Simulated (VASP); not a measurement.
# CrO2 in VASP: single point with LDA

Aim: the single point of CrO2 with LDA.

Everything below comes from runs of VASP 6.6.1. Logs are shortened: lines on timing, memory, paths and dates and some standing lists are left out, and cuts for length are marked.

## Step 1: The cell of the first run

The cell holds a slab with vacuum, 6 atoms: a = 4.605 Å, b = 2.681 Å, c = 25.606 Å, α = 90.00°, β = 90.20°, γ = 90.00°.

## Step 2: Single point, LDA

The input, INCAR:

```
ALGO     = Normal         # electronic algorithm
EDIFF    = 1E-7           # SCF threshold, eV
ENCUT    = 520            # plane-wave cutoff, eV
GGA      = CA             # functional
ISIF     = 2              # what is computed and relaxed
ISMEAR   = 0              # smearing method
LASPH    = T              # aspherical terms in the spheres
LCHARG   = F              # write CHGCAR
LREAL    = F              # projectors in reciprocal space
LWAVE    = F              # write WAVECAR
NBANDS   = 33             # bands
NELM     = 80             # most SCF steps
PREC     = Accurate       # precision mode
SIGMA    = 0.1            # smearing width, eV
```

The input, KPOINTS:

```
k-points
0
Gamma
  8 14 2
```

The input, POSCAR:

```
CrO2
1.0
    4.6051546968      0.0000000000     -0.0022956636
    0.0000000000      2.6807950873      0.0000000000
   -0.0754390063      0.0000000000     25.6055530402
O Cr
4 2
Direct
    0.0905281087      0.7500000000      0.4537114086
    0.9094718913      0.2500000000      0.5462885914
    0.5887868243      0.2500000000      0.4645642480
    0.4112131757      0.7500000000      0.5354357520
    0.7827567289      0.7500000000      0.5019039637
    0.2172432711      0.2500000000      0.4980960363
```

Potentials or basis: VASP PAW LDA potentials, release 64 (O, Cr_pv).

Command:

```console
> cat potpaw_LDA.64/O/POTCAR potpaw_LDA.64/Cr_pv/POTCAR > POTCAR
> mpirun -np 1 vasp_std > vasp.out
```

OUTCAR:

```text
EDIFF = 1E-7
   ENCUT = 520
   GGA = CA
   ISIF = 2
   ISMEAR = 0
   LASPH = T
   LREAL = F
   NELM = 80
   PREC = Accurate

 ion  position               nearest neighbor table
   1  0.091  0.750  0.454-   6 1.85   6 1.85   5 1.88
   2  0.909  0.250  0.546-   5 1.85   5 1.85   6 1.88
   3  0.589  0.250  0.465-   5 1.87   5 1.87   6 1.92
   4  0.411  0.750  0.535-   6 1.87   6 1.87   5 1.92
   5  0.783  0.750  0.502-   2 1.85   2 1.85   3 1.87   3 1.87   1 1.88   4 1.92   6 2.41   6 2.41
                             6 2.93   6 2.93
   6  0.217  0.250  0.498-   1 1.85   1 1.85   4 1.87   4 1.87   2 1.88   3 1.92   5 2.41   5 2.41
                             5 2.93   5 2.93

  LATTYP: Found a simple monoclinic cell.
 ALAT       =     4.6051552690
 B/A-ratio  =     0.5821291424
 C/A-ratio  =     5.5602173376
 COS(beta)  =    -0.0034446804

  Lattice vectors:

 A1 = (   4.6051546968,   0.0000000000,  -0.0022956636)
 A2 = (   0.0000000000,   2.6807950873,   0.0000000000)
 A3 = (  -0.0754390063,   0.0000000000,  25.6055530402)

Analysis of symmetry for initial positions (statically):
=====================================================================
 Subroutine PRICEL returns:
 Original cell was already a primitive cell.

 Routine SETGRP: Setting up the symmetry group for a
 simple monoclinic supercell.

 Subroutine GETGRP returns: Found  4 space group operations
 (whereof  2 operations were pure point group operations)
 out of a pool of  4 trial point group operations.

The static configuration has the point symmetry S_2 .
 The point group associated with its full space group is C_2h.

Analysis of symmetry for dynamics (positions and initial velocities):
=====================================================================
 Subroutine PRICEL returns:
 Original cell was already a primitive cell.

 Routine SETGRP: Setting up the symmetry group for a
 simple monoclinic supercell.

 Subroutine GETGRP returns: Found  4 space group operations
 (whereof  2 operations were pure point group operations)
 out of a pool of  4 trial point group operations.

The dynamic configuration has the point symmetry S_2 .
 The point group associated with its full space group is C_2h.

 Subroutine INISYM returns: Found  4 space group operations
 (whereof  2 operations are pure point group operations),
 and found     1 'primitive' translations

----------------------------------------------------------------------------------------

                                     Primitive cell

  volume of cell :     316.1123

  direct lattice vectors                    reciprocal lattice vectors
     4.605154697  0.000000000 -0.002295664     0.217148290  0.000000000  0.000639762
     0.000000000  2.680795087  0.000000000     0.000000000  0.373023662  0.000000000
    -0.075439006  0.000000000 25.605553040     0.000019468  0.000000000  0.039054086

  length of vectors
     4.605155269  2.680795087 25.605664169     0.217149233  0.373023662  0.039054091

  position of ions in fractional coordinates (direct lattice)
     0.090528109  0.750000000  0.453711409
     0.909471891  0.250000000  0.546288591
     0.588786824  0.250000000  0.464564248
     0.411213176  0.750000000  0.535435752
     0.782756729  0.750000000  0.501903964
     0.217243271  0.250000000  0.498096036

  ion indices of the primitive-cell ions
   primitive index   ion index
                 1           1
                 2           2
                 3           3
                 4           4
                 5           5
                 6           6

----------------------------------------------------------------------------------------

 KPOINTS: k-points

Automatic generation of k-mesh.
 Grid dimensions read from file:
 generate k-points for:    8   14    2

 Generating k-lattice:

  Cartesian coordinates                     Fractional coordinates (reciprocal lattice)
     0.027143536  0.000000000  0.000079970     0.125000000  0.000000000  0.000000000
     0.000000000  0.026644547  0.000000000     0.000000000  0.071428571  0.000000000
     0.000009734  0.000000000  0.019527043     0.000000000  0.000000000  0.500000000

  Length of vectors
     0.027143654  0.026644547  0.019527045

  Shift w.r.t. Gamma in fractional coordinates (k-lattice)
     0.000000000  0.000000000  0.000000000

 Subroutine IBZKPT returns following result:
 ===========================================

 Found     80 irreducible k-points:

 Following reciprocal coordinates:
            Coordinates               Weight
  0.000000  0.000000  0.000000      1.000000
  0.125000  0.000000  0.000000      2.000000
  0.250000  0.000000  0.000000      2.000000
  0.375000  0.000000 -0.000000      2.000000
  0.500000  0.000000  0.000000      1.000000
  0.000000  0.071429  0.000000      2.000000
[... 16 lines left out ...]
  0.250000  0.285714  0.000000      4.000000
  0.375000  0.285714 -0.000000      4.000000
 [... further k-points ...]
   k-points           NKPTS =     80   k-points in BZ     NKDIM =     80   number of bands    NBANDS=     33
   number of dos      NEDOS =    301   number of ions     NIONS =      6
   total plane-waves  NPLWV = 138240
   dimension x,y,z NGX =    36 NGY =   20 NGZ =  192
   dimension x,y,z NGXF=    72 NGYF=   40 NGZF=  384
   ions per type =               4   2
   NGX,Y,Z   is equivalent  to a cutoff of  13.00, 12.40, 12.47 a.u.
   NGXF,Y,Z  is equivalent  to a cutoff of  25.99, 24.81, 24.93 a.u.
 SYSTEM =  unknown system
   PREC   = accura    normal or accurate (medium, high low for compatibility)
   ISTART =      0    job   : 0-new  1-cont  2-samecut
   ICHARG =      2    charge: 1-file 2-atom 10-const
   ISPIN  =      1    spin polarized calculation?
   LNONCOLLINEAR =      F non collinear calculations
   LSORBIT =      F    spin-orbit coupling
   LASPH  =      T    aspherical Exc in radial PAW
   ENCUT  =  520.0 eV  38.22 Ry    6.18 a.u.   8.56  4.98 47.61*2*pi/ulx,y,z
   NELM   =     80;   NELMIN=  2; NELMDL= -5     # of ELM steps
   EDIFF  = 0.1E-06   stopping-criterion for ELM
   LREAL  =      F    real-space projection
   EDIFFG = 0.1E-05   stopping-criterion for IOM
   NSW    =      0    number of steps for IOM
   IBRION =     -1    ionic relax: 0-MD 1-quasi-New 2-CG
   NFREE  =      0    steps in history (QN), initial steepest desc. (CG)
   ISIF   =      2    stress and relaxation
   ISYM   =      2    0-nonsym 1-usesym 2-fastsym
   POTIM  = 0.5000    time-step for ionic-motion
   TEBEG  =    0.0;   TEEND  =   0.0 temperature during run
   PSTRESS=    0.0 pullay stress
   NELECT =      48.0000    total number of electrons
   NUPDOWN=      -1.0000    fix difference up-down
   EMIN   =  10.00;   EMAX   =-10.00  energy-range for DOS
   EFERMI =   0.00;   METHOD = LEGACY
   ISMEAR =     0;   SIGMA  =   0.10  broadening in eV -4-tet -1-fermi 0-gaus
   EFERMI_NEDOS =   21; number of points for ismear=-14 and -15
   IALGO  =     38    algorithm
   IMIX   =      4    mixing-type and parameters
     AMIX     =   0.40;   BMIX     =  1.00
     AMIX_MAG =   1.60;   BMIX_MAG =  1.00
  volume/ion in A,a.u.               =      52.69       355.54
  Fermi-wavevector in a.u.,A,eV,Ry     =   0.873390  1.650467 10.378657  0.762810
  Thomas-Fermi vector in A             =   1.992774
   LORBIT       =      0    0 simple, 1 ext, 2 COOP (PROOUT), +10 PAW based schemes
   GGA     = CA    functional components
   LHFCALC =     F    Hartree Fock is set to
   AEXX    =    0.0000 exact exchange contribution
   IVDW    =     0    specifies the selected vdW correction
   LEPSILON=     F    determine dielectric tensor
   LRPA    =     F    only Hartree local field effects (RPA)
 non-spin polarized calculation
 Gauss-broadening in eV      SIGMA  =   0.10
  energy-cutoff  :      520.00
  volume of cell :      316.11
 maximum number of plane-waves:      8598
 NGX is ok and might be reduce to    36
   NGX = 17   NGY =  9   NGZ = 95

 number of electron      47.9999984 magnetization

 Free energy of the ion-electron system (eV)
  ---------------------------------------------------
  ext. energy  EPLUGINS =         0.00000000
  ---------------------------------------------------
  free energy    TOTEN  =       -54.11452910 eV

  energy without entropy =      -54.10545686  energy(sigma->0) =      -54.10999298

 E-fermi :  -5.3208     XC(G=0):  -2.5418

 val. band max:       -5.3538329767   @ k =   0.1250   0.0000   0.5000
 cond. band min:      -5.3186175782   @ k =   0.0000   0.2143   0.0000
 fundamental gap:      0.0352153985
 Fermi energy:        -5.3207799505

 k-point     1 :       0.0000    0.0000    0.0000
  band No.  band energies     occupation
      1     -49.4661      2.00000
      2     -49.1657      2.00000
      3     -49.1136      2.00000
      4     -48.9559      2.00000
      5     -48.7900      2.00000
      6     -48.5994      2.00000
[... 25 lines left out ...]
     32      -1.3015      0.00000
     33      -1.0312      0.00000

 k-point     2 :       0.1250    0.0000    0.0000
  band No.  band energies     occupation
      1     -49.4515      2.00000
      2     -49.1630      2.00000
      3     -49.1153      2.00000
      4     -48.9587      2.00000
      5     -48.7918      2.00000
      6     -48.6119      2.00000
[... 25 lines left out ...]
     32      -1.3097      0.00000
     33      -1.0282      0.00000
[... 754 lines left out ...]
     32      -1.4364      0.00000
     33      -1.0272      0.00000

 k-point    24 :       0.3750    0.2857   -0.0000
  band No.  band energies     occupation
      1     -49.4522      2.00000
      2     -49.4158      2.00000
      3     -49.0952      2.00000
      4     -49.0633      2.00000
      5     -48.7528      2.00000
      6     -48.6609      2.00000
[... 25 lines left out ...]
     32      -1.3126      0.00000
     33      -1.0476      0.00000

 [... further k-points ...]

------------------------ aborting loop because EDIFF is reached ----------------------------------------

  FORCE on cell =-STRESS in cart. coord.  units (eV):
  Direction    XX          YY          ZZ          XY          YZ          ZX
  --------------------------------------------------------------------------------------
  -------------------------------------------------------------------------------------
  Total        0.6766132      0.7785766      0.4863428      0.0000000      0.0000000      0.0187669
  in kB        3.4293334      3.9461227      2.4649706      0.0000000      0.0000000      0.0951176
  external PRESSURE =       3.2801422 kB  Pullay stress =       0.0000000 kB

 VOLUME and BASIS-vectors are now :
 -----------------------------------------------------------------------------
  energy-cutoff  :      520.00
  volume of cell :      316.11
      direct lattice vectors                 reciprocal lattice vectors
     4.605154697  0.000000000 -0.002295664     0.217148290  0.000000000  0.000639762
     0.000000000  2.680795087  0.000000000     0.000000000  0.373023662  0.000000000
    -0.075439006  0.000000000 25.605553040     0.000019468  0.000000000  0.039054086

 POSITION                                       TOTAL-FORCE (eV/Angst)
 -----------------------------------------------------------------------------------
      0.38267      2.01060     11.61732         0.004407      0.000000     -0.174786
      4.14705      0.67020     13.98593        -0.004407      0.000000      0.174786
      2.67641      0.67020     11.89407        -0.020640     -0.000000     -0.098225
      1.85331      2.01060     13.70918         0.020640      0.000000      0.098225
      3.56685      2.01060     12.84973        -0.067240      0.000000      0.005739
      0.96286      0.67020     12.75353         0.067240      0.000000     -0.005739
 -----------------------------------------------------------------------------------
    total drift:                               -0.000000     -0.000000     -0.000000

  FREE ENERGIE OF THE ION-ELECTRON SYSTEM (eV)
  ---------------------------------------------------
  free  energy   TOTEN  =       -54.1145291030 eV

  energy  without entropy=      -54.1054568647  energy(sigma->0) =      -54.10999298
```

It took 38 min on 1 thread of Intel Xeon 8259CL, shared host; peak memory 0.76 GiB.

Results:

- Free energy: -54.1145 eV
- Largest force: 0.175 eV/Å
- Band gap on the k mesh: zero (bands 24 and 25 overlap by 0.17 eV)

Forces on the atoms (eV/Å):
```
O    0.004  0.000 -0.175
O   -0.004  0.000  0.175
O   -0.021  0.000 -0.098
O    0.021  0.000  0.098
Cr  -0.067  0.000  0.006
Cr   0.067  0.000 -0.006
```

Levels at points of the mesh, in eV from the Fermi level:
```
           k point  band 20  band 21  band 22  band 23  band 24  band 25  band 26  band 27  band 28  band 29
(0.00, 0.00, 0.00)    -2.54    -1.71    -1.59    -0.61    -0.45    -0.12     0.79     1.14     1.39     3.62
(0.50, 0.00, 0.00)    -2.37    -2.24    -1.41    -0.57    -0.41     0.10     0.26     1.59     2.13     2.19
(0.00, 0.50, 0.00)    -3.88    -2.47    -2.47    -0.87    -0.87     0.74     0.74     1.98     1.98     2.98
(0.50, 0.50, 0.00)    -3.20    -2.71    -2.71    -0.55    -0.55     0.65     0.65     1.68     1.68     3.71
(0.00, 0.00, 0.50)    -2.54    -1.71    -1.59    -0.61    -0.45    -0.12     0.79     1.14     1.39     3.62
(0.50, 0.00, 0.50)    -2.37    -2.24    -1.41    -0.57    -0.41     0.10     0.26     1.59     2.13     2.19
(0.00, 0.50, 0.50)    -3.88    -2.47    -2.47    -0.87    -0.87     0.74     0.74     1.98     1.98     2.98
(0.50, 0.50, 0.50)    -3.20    -2.71    -2.71    -0.55    -0.55     0.65     0.65     1.68     1.68     3.71
```

Caveat: the run has no spin polarisation; semilocal functionals often make such compounds metallic where correlation or magnetic order opens a gap, which also shifts bond lengths. With open d or f shells a metallic result of LDA can be an artefact of self-interaction; +U or a hybrid may open a gap.
